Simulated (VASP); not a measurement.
Runs of VASP 6.6.1 on Pd. The structure is that of space group Fm-3m (No. 225), or close to it. The cells are those of the table. 

```tsv
task	cell	k mesh	smearing	gap on the mesh (eV)	pressure (GPa)	relaxed volume (Å³/atom)
single point	a = 2.718 Å, angles 60.0°, 1 atom	16 × 16 × 16	fermi-dirac 0.15 eV	none	0.4	-
single point	a = 2.715 Å, angles 60.0°, 1 atom	16 × 16 × 16	gaussian 0.1 eV	none	0.4	-
relaxation of cell and atoms	relaxed from a = 2.770 Å, angles 60.0°, 1 atom	8 × 8 × 8	gaussian 0.1 eV	none	-0.3	(a)
relaxation of cell and atoms	relaxed from a = 2.719 Å, angles 60.0°, 1 atom	16 × 16 × 16	gaussian 0.1 eV	none	0.0	14.18
relaxation of cell and atoms	relaxed from a = 2.715 Å, angles 60.0°, 1 atom	16 × 16 × 16	fermi-dirac 0.15 eV	none	0.0	14.22
```

Alike in all rows: level LDA; potentials or basis VASP PAW LDA potentials, release 64 (Pd); no spin polarisation; cutoff (eV) 500.

**Question.** Fill in the values left out.

**Answer.** (a) 14.25.

A k mesh can miss the band edges, and the runs leave out spin-orbit coupling on Pd.

A gap of «none» marks levels without a gap at the run's occupations.

Wall time of the runs: LDA cell relaxation (3 runs), 10 to 45 s each; LDA single point (2 runs), 15 to 22 s each. They ran on one MPI rank of Intel Xeon (Emerald Rapids) or Intel Xeon 8481C. Launch command: `mpirun -np 1 vasp_std > vasp.out`. Each time covers all that its run computed. The hosts were shared, so the times are rough.
